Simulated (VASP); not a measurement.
# V (I4/mmm) in VASP: single point with PBE

Aim: the single point of V with PBE.

All numbers are computed with VASP 6.6.1; they aren't measurements. Logs are shortened: lines on timing, memory, paths and dates and some standing lists are left out, and cuts for length are marked.

### Step 1. The cell of the first run

It takes space group I4/mmm (No. 139, tetragonal). Conventional cell: a = 3.118 Å, b = 3.118 Å, c = 2.998 Å, α = 90.00°, β = 90.00°, γ = 90.00°. V (site symmetry 4/mmm) has 14 V at 2.67 to 3.12 Å within 3.5 Å.

### Step 2. Single point, PBE, collinear spin, ferromagnetic start (x and y stretched by +4 %, z held)

The input, INCAR:

```
PREC = Accurate ; ENCUT = 520
EDIFF = 1E-6 ; ISMEAR = -1
SIGMA = 0.05 ; LREAL = False
LASPH = True ; NELM = 150
ALGO = Normal ; ISIF = 2
LWAVE = False ; LCHARG = False
ISPIN = 2 ; MAGMOM = 1.5
LORBIT = 11 ; LMAXMIX = 4
GGA = PE ; NBANDS = 16
```

The input, KPOINTS:

```
regular mesh
0
Gamma
  16 16 16
```

The input, POSCAR:

```
V
1.0
   -1.5588213415      1.5588213415      1.4988666745
    1.5588213415     -1.5588213415      1.4988666745
    1.5588213415      1.5588213415     -1.4988666745
V
1
Direct
    0.0000000000      0.0000000000      0.0000000000
```

Potentials or basis: VASP PAW PBE potentials, release 64 (V_sv).

Launch:

```console
cat potpaw_PBE.64/V_sv/POTCAR > POTCAR
mpirun -np 1 vasp_std > vasp.out
```

OUTCAR:

```text
PREC = Accurate
   ENCUT = 520
   EDIFF = 1E-6
   ISMEAR = -1
   LREAL = False
   LASPH = True
   NELM = 150
   ISIF = 2
   ISPIN = 2
   LORBIT = 11
   GGA = PE

 ion  position               nearest neighbor table
   1  0.000  0.000  0.000-

  LATTYP: Found a body centered tetragonal cell.
 ALAT       =     3.1176426830
 C/A-ratio  =     0.9615384615

  Lattice vectors:

 A1 = (  -1.5588213415,   1.5588213415,   1.4988666745)
 A2 = (   1.5588213415,  -1.5588213415,   1.4988666745)
 A3 = (   1.5588213415,   1.5588213415,  -1.4988666745)

Analysis of symmetry for initial positions (statically):
=====================================================================
 Subroutine PRICEL returns:
 Original cell was already a primitive cell.

 Routine SETGRP: Setting up the symmetry group for a
 body centered tetragonal supercell.

 Subroutine GETGRP returns: Found 16 space group operations
 (whereof 16 operations were pure point group operations)
 out of a pool of 16 trial point group operations.

The static configuration has the point symmetry D_4h.

Analysis of symmetry for dynamics (positions and initial velocities):
=====================================================================
 Subroutine PRICEL returns:
 Original cell was already a primitive cell.

 Routine SETGRP: Setting up the symmetry group for a
 body centered tetragonal supercell.

 Subroutine GETGRP returns: Found 16 space group operations
 (whereof 16 operations were pure point group operations)
 out of a pool of 16 trial point group operations.

The dynamic configuration has the point symmetry D_4h.

Analysis of structural, dynamic, and magnetic symmetry:
=====================================================================
 Subroutine PRICEL returns:
 Original cell was already a primitive cell.

 Routine SETGRP: Setting up the symmetry group for a
 body centered tetragonal supercell.

 Subroutine GETGRP returns: Found 16 space group operations
 (whereof 16 operations were pure point group operations)
 out of a pool of 16 trial point group operations.

The overall configuration has the point symmetry D_4h.

 Subroutine INISYM returns: Found 16 space group operations
 (whereof 16 operations are pure point group operations),
 and found     1 'primitive' translations

----------------------------------------------------------------------------------------

                                     Primitive cell

  volume of cell :      14.5685

  direct lattice vectors                    reciprocal lattice vectors
    -1.558821342  1.558821342  1.498866675     0.000000000  0.320755167  0.333585374
     1.558821342 -1.558821342  1.498866675     0.320755167  0.000000000  0.333585374
     1.558821342  1.558821342 -1.498866675     0.320755167  0.320755167  0.000000000

  length of vectors
     2.665792426  2.665792426  2.665792426     0.462777570  0.462777570  0.453616308

  position of ions in fractional coordinates (direct lattice)
     0.000000000  0.000000000  0.000000000

  ion indices of the primitive-cell ions
   primitive index   ion index
                 1           1

----------------------------------------------------------------------------------------

 KPOINTS: regular mesh

Automatic generation of k-mesh.
 Grid dimensions read from file:
 generate k-points for:   16   16   16

 Generating k-lattice:

  Cartesian coordinates                     Fractional coordinates (reciprocal lattice)
     0.000000000  0.020047198  0.020849086     0.062500000  0.000000000  0.000000000
     0.020047198  0.000000000  0.020849086     0.000000000  0.062500000  0.000000000
     0.020047198  0.020047198  0.000000000     0.000000000  0.000000000  0.062500000

  Length of vectors
     0.028923598  0.028923598  0.028351019

  Shift w.r.t. Gamma in fractional coordinates (k-lattice)
     0.000000000  0.000000000  0.000000000

 Subroutine IBZKPT returns following result:
 ===========================================

 Found    349 irreducible k-points:

 Following reciprocal coordinates:
            Coordinates               Weight
  0.000000  0.000000  0.000000      1.000000
  0.062500  0.000000  0.000000      8.000000
  0.125000  0.000000  0.000000      8.000000
  0.187500 -0.000000  0.000000      8.000000
  0.250000  0.000000  0.000000      8.000000
  0.312500  0.000000  0.000000      8.000000
[... 16 lines left out ...]
 -0.125000  0.062500  0.000000     16.000000
 -0.062500  0.062500  0.000000      4.000000
 [... further k-points ...]
   k-points           NKPTS =    349   k-points in BZ     NKDIM =    349   number of bands    NBANDS=     16
   number of dos      NEDOS =    301   number of ions     NIONS =      1
   total plane-waves  NPLWV =   8000
   dimension x,y,z NGX =    20 NGY =   20 NGZ =   20
   dimension x,y,z NGXF=    40 NGYF=   40 NGZF=   40
   ions per type =               1
   NGX,Y,Z   is equivalent  to a cutoff of  12.47, 12.47, 12.47 a.u.
   NGXF,Y,Z  is equivalent  to a cutoff of  24.95, 24.95, 24.95 a.u.
 SYSTEM =  unknown system
   PREC   = accura    normal or accurate (medium, high low for compatibility)
   ISTART =      0    job   : 0-new  1-cont  2-samecut
   ICHARG =      2    charge: 1-file 2-atom 10-const
   ISPIN  =      2    spin polarized calculation?
   LNONCOLLINEAR =      F non collinear calculations
   LSORBIT =      F    spin-orbit coupling
   LASPH  =      T    aspherical Exc in radial PAW
   ENCUT  =  520.0 eV  38.22 Ry    6.18 a.u.   4.96  4.96  4.96*2*pi/ulx,y,z
   NELM   =    150;   NELMIN=  2; NELMDL= -5     # of ELM steps
   EDIFF  = 0.1E-05   stopping-criterion for ELM
   LREAL  =      F    real-space projection
   EDIFFG = 0.1E-04   stopping-criterion for IOM
   NSW    =      0    number of steps for IOM
   IBRION =     -1    ionic relax: 0-MD 1-quasi-New 2-CG
   NFREE  =      0    steps in history (QN), initial steepest desc. (CG)
   ISIF   =      2    stress and relaxation
   ISYM   =      2    0-nonsym 1-usesym 2-fastsym
   POTIM  = 0.5000    time-step for ionic-motion
   TEBEG  =    0.0;   TEEND  =   0.0 temperature during run
   PSTRESS=    0.0 pullay stress
   NELECT =      13.0000    total number of electrons
   NUPDOWN=      -1.0000    fix difference up-down
   EMIN   =  10.00;   EMAX   =-10.00  energy-range for DOS
   EFERMI =   0.00;   METHOD = LEGACY
   ISMEAR =    -1;   SIGMA  =   0.05  broadening in eV -4-tet -1-fermi 0-gaus
   EFERMI_NEDOS =   21; number of points for ismear=-14 and -15
   IALGO  =     38    algorithm
   IMIX   =      4    mixing-type and parameters
     AMIX     =   0.40;   BMIX     =  1.00
     AMIX_MAG =   1.60;   BMIX_MAG =  1.00
  volume/ion in A,a.u.               =      14.57        98.31
  Fermi-wavevector in a.u.,A,eV,Ry     =   1.576101  2.978399 33.798157  2.484094
  Thomas-Fermi vector in A             =   2.676985
   LORBIT       =     11    0 simple, 1 ext, 2 COOP (PROOUT), +10 PAW based schemes
   GGA     = PE    functional components
   LHFCALC =     F    Hartree Fock is set to
   AEXX    =    0.0000 exact exchange contribution
   IVDW    =     0    specifies the selected vdW correction
   LEPSILON=     F    determine dielectric tensor
   LRPA    =     F    only Hartree local field effects (RPA)
 spin polarized calculation
  energy-cutoff  :      520.00
  volume of cell :       14.57
 maximum number of plane-waves:       408
   NGX =  9   NGY =  9   NGZ =  9

 number of electron      13.0000005 magnetization       0.0008099

 Free energy of the ion-electron system (eV)
  ---------------------------------------------------
  ext. energy  EPLUGINS =         0.00000000
  ---------------------------------------------------
  free energy    TOTEN  =        -8.94958148 eV

  energy without entropy =       -8.93231997  energy(sigma->0) =       -8.94095073

 E-fermi :   8.7678     XC(G=0): -12.4858

 val. band max:        8.7638293361   @ k =  -0.3125   0.3125   0.1250
 cond. band min:       8.7698088969   @ k =  -0.1250   0.2500   0.1250
 fundamental gap:      0.0059795608
 Fermi energy:         8.7678332762

 spin component 1

 k-point     1 :       0.0000    0.0000    0.0000
  band No.  band energies     occupation
      1     -55.0607      1.00000
      2     -28.4733      1.00000
      3     -28.4726      1.00000
      4     -28.4726      1.00000
      5       2.3599      1.00000
      6       8.9650      0.01900
[... 8 lines left out ...]
     15      35.1439      0.00000
     16      37.9359      0.00000

 k-point     2 :       0.0625    0.0000    0.0000
  band No.  band energies     occupation
      1     -55.0551      1.00000
      2     -28.5006      1.00000
      3     -28.4814      1.00000
      4     -28.4735      1.00000
      5       2.5091      1.00000
      6       8.9684      0.01777
[... 8 lines left out ...]
     15      35.4055      0.00000
     16      36.5916      0.00000

 k-point     3 :       0.1250    0.0000    0.0000
  band No.  band energies     occupation
      1     -55.0394      1.00000
      2     -28.5787      1.00000
      3     -28.5065      1.00000
      4     -28.4749      1.00000
      5       2.9429      1.00000
      6       8.8502      0.16154
[... 8 lines left out ...]
     15      34.7067      0.00000
     16      35.2028      0.00000

 k-point     4 :       0.1875   -0.0000    0.0000
  band No.  band energies     occupation
      1     -55.0158      1.00000
      2     -28.6942      1.00000
      3     -28.5439      1.00000
      4     -28.4771      1.00000
      5       3.6148      1.00000
      6       8.6139      0.95602
[... 8 lines left out ...]
     15      33.9708      0.00000
     16      34.2915      0.00000
[... 324 lines left out ...]
 k-point    22 :      -0.1875    0.0625   -0.0000
  band No.  band energies     occupation
      1     -55.0255      1.00000
      2     -28.6480      1.00000
      3     -28.5208      1.00000
      4     -28.4830      1.00000
      5       3.3402      1.00000
      6       8.7320      0.67167
[... 8 lines left out ...]
     15      33.7975      0.00000
     16      35.7993      0.00000

 k-point    23 :      -0.1250    0.0625    0.0000
  band No.  band energies     occupation
      1     -55.0450      1.00000
      2     -28.5535      1.00000
      3     -28.4909      1.00000
      4     -28.4788      1.00000
      5       2.7893      1.00000
      6       8.9111      0.05387
[... 8 lines left out ...]
     15      34.8933      0.00000
     16      35.8293      0.00000

 k-point    24 :      -0.0625    0.0625    0.0000
  band No.  band energies     occupation
      1     -55.0554      1.00000
      2     -28.5003      1.00000
      3     -28.4813      1.00000
      4     -28.4723      1.00000
      5       2.5031      1.00000
      6       8.9593      0.02124
[... 8 lines left out ...]
     15      35.0857      0.00000
     16      36.6345      0.00000

 [... further k-points ...]

 spin component 2

 k-point     1 :       0.0000    0.0000    0.0000
  band No.  band energies     occupation
      1     -55.0600      1.00000
      2     -28.4728      1.00000
      3     -28.4720      1.00000
      4     -28.4720      1.00000
      5       2.3603      1.00000
      6       8.9659      0.01868
[... 8 lines left out ...]
     15      35.1441      0.00000
     16      37.9364      0.00000

 k-point     2 :       0.0625    0.0000    0.0000
  band No.  band energies     occupation
      1     -55.0545      1.00000
      2     -28.5000      1.00000
      3     -28.4809      1.00000
      4     -28.4729      1.00000
      5       2.5095      1.00000
      6       8.9693      0.01747
[... 8 lines left out ...]
     15      35.4057      0.00000
     16      36.5922      0.00000

 k-point     3 :       0.1250    0.0000    0.0000
  band No.  band energies     occupation
      1     -55.0388      1.00000
      2     -28.5781      1.00000
      3     -28.5059      1.00000
      4     -28.4743      1.00000
      5       2.9433      1.00000
      6       8.8510      0.15924
[... 8 lines left out ...]
     15      34.7073      0.00000
     16      35.2033      0.00000

 k-point     4 :       0.1875   -0.0000    0.0000
  band No.  band energies     occupation
      1     -55.0152      1.00000
      2     -28.6937      1.00000
      3     -28.5433      1.00000
      4     -28.4765      1.00000
      5       3.6152      1.00000
      6       8.6147      0.95531
[... 8 lines left out ...]
     15      33.9713      0.00000
     16      34.2920      0.00000
[... 324 lines left out ...]
 k-point    22 :      -0.1875    0.0625   -0.0000
  band No.  band energies     occupation
      1     -55.0249      1.00000
      2     -28.6475      1.00000
      3     -28.5202      1.00000
      4     -28.4825      1.00000
      5       3.3406      1.00000
      6       8.7329      0.66796
[... 8 lines left out ...]
     15      33.7978      0.00000
     16      35.7999      0.00000

 k-point    23 :      -0.1250    0.0625    0.0000
  band No.  band energies     occupation
      1     -55.0444      1.00000
      2     -28.5529      1.00000
      3     -28.4903      1.00000
      4     -28.4782      1.00000
      5       2.7897      1.00000
      6       8.9120      0.05300
[... 8 lines left out ...]
     15      34.8938      0.00000
     16      35.8296      0.00000

 k-point    24 :      -0.0625    0.0625    0.0000
  band No.  band energies     occupation
      1     -55.0548      1.00000
      2     -28.4997      1.00000
      3     -28.4807      1.00000
      4     -28.4717      1.00000
      5       2.5035      1.00000
      6       8.9602      0.02089
[... 8 lines left out ...]
     15      35.0860      0.00000
     16      36.6350      0.00000

 [... further k-points ...]

------------------------ aborting loop because EDIFF is reached ----------------------------------------

  FORCE on cell =-STRESS in cart. coord.  units (eV):
  Direction    XX          YY          ZZ          XY          YZ          ZX
  --------------------------------------------------------------------------------------
  -------------------------------------------------------------------------------------
  Total       -1.2128754     -1.2128754     -0.8478682      0.0000000      0.0000000      0.0000000
  in kB     -133.3862551   -133.3862551    -93.2445036      0.0000000      0.0000000      0.0000000
  external PRESSURE =    -120.0056712 kB  Pullay stress =       0.0000000 kB

 VOLUME and BASIS-vectors are now :
 -----------------------------------------------------------------------------
  energy-cutoff  :      520.00
  volume of cell :       14.57
      direct lattice vectors                 reciprocal lattice vectors
    -1.558821342  1.558821342  1.498866675     0.000000000  0.320755167  0.333585374
     1.558821342 -1.558821342  1.498866675     0.320755167  0.000000000  0.333585374
     1.558821342  1.558821342 -1.498866675     0.320755167  0.320755167  0.000000000

 POSITION                                       TOTAL-FORCE (eV/Angst)
 -----------------------------------------------------------------------------------
      0.00000      0.00000      0.00000        -0.000000     -0.000000      0.000000
 -----------------------------------------------------------------------------------
    total drift:                                0.000000     -0.000000      0.000000

  FREE ENERGIE OF THE ION-ELECTRON SYSTEM (eV)
  ---------------------------------------------------
  free  energy   TOTEN  =        -8.9495814850 eV

  energy  without entropy=       -8.9323199722  energy(sigma->0) =       -8.94095073

 total charge

# of ion       s       p       d       tot
------------------------------------------
    1        2.319   6.198   3.007  11.524

 magnetization (x)

# of ion       s       p       d       tot
------------------------------------------
    1        0.000   0.000   0.001   0.001
```

Run time: 90 s. Hardware: 1 thread of AMD EPYC 9R45 (Zen 5), shared host; peak memory 0.19 GiB.

What came out:

| Property | Result |
| --- | --- |
| Free energy | -8.9496 eV |
| Pressure | -12.0 GPa |
| Net moment | 0.00 μB per cell |
| Valence electrons inside the program's atomic spheres | V 11.52 |

Stress tensor (GPa, compression positive):
```
-13.34   0.00   0.00
  0.00 -13.34   0.00
  0.00   0.00  -9.32
```

Caveat: the cell differs from its parent crystal (x and y stretched by +4 %, z held).
